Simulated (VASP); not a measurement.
**GaAs: single point with PBE**

Crystal: GaAs.

```
CELL_PARAMETERS angstrom
0.11009 2.82985 2.82985
2.82985 0.11009 2.82985
2.82985 2.82985 0.11009
ATOMIC_POSITIONS crystal
Ga 0.00283 0.00283 0.00283
As 0.24717 0.24717 0.24717
```

This cell differs from its parent crystal: epitaxial 111 strain -4.0%.

```
Program                : VASP 6.6.1
Task                   : single point
Functional             : PBE
Potentials or basis    : VASP PAW PBE potentials, release 64 (Ga_d, As)
Cutoff                 : 520 eV
k mesh                 : 8 × 8 × 8
Occupations            : fermi-dirac, width 0.02 eV
Spin                   : no spin polarisation
Dipole correction      : no
Further INCAR settings : ALGO = Normal; EDIFF = 1e-06; NBANDS = 16
```

```json
{"Pressure": "8.4 GPa", "Largest force": "0.045 eV/Å", "Band gap on the k mesh": "0.61 eV"}
```

Forces on the atoms (eV/Å):
```
Ga   0.026  0.026  0.026
As  -0.026 -0.026 -0.026
```

Stress tensor (GPa, compression positive):
```
 8.44 -2.50 -2.50
-2.50  8.44 -2.50
-2.50 -2.50  8.44
```

Levels at points of the mesh, in eV from the valence-band top:
```tsv
k point	band 6	band 7	band 8	band 9	band 10	band 11	band 12	band 13
(0.00, 0.00, 0.00)	-13.34	-0.59	0.00	0.00	0.61	3.31	3.78	3.78
(0.50, 0.00, 0.00)	-11.31	-7.11	-1.67	-1.36	0.74	4.28	4.47	7.48
(0.50, 0.50, 0.00)	-10.57	-7.28	-3.31	-2.82	0.93	1.65	10.12	10.23
(0.50, 0.50, 0.50)	-11.63	-7.29	-1.10	-1.10	1.59	4.76	4.76	7.92
```

Run time: 78 s on 1 thread of Intel Xeon 8259CL, with other jobs on the host, peak memory 0.19 GiB.

Caveat: the cell differs from its parent crystal (epitaxial 111 strain -4.0%); the cell stands under pressure. A k mesh can miss the band edges.
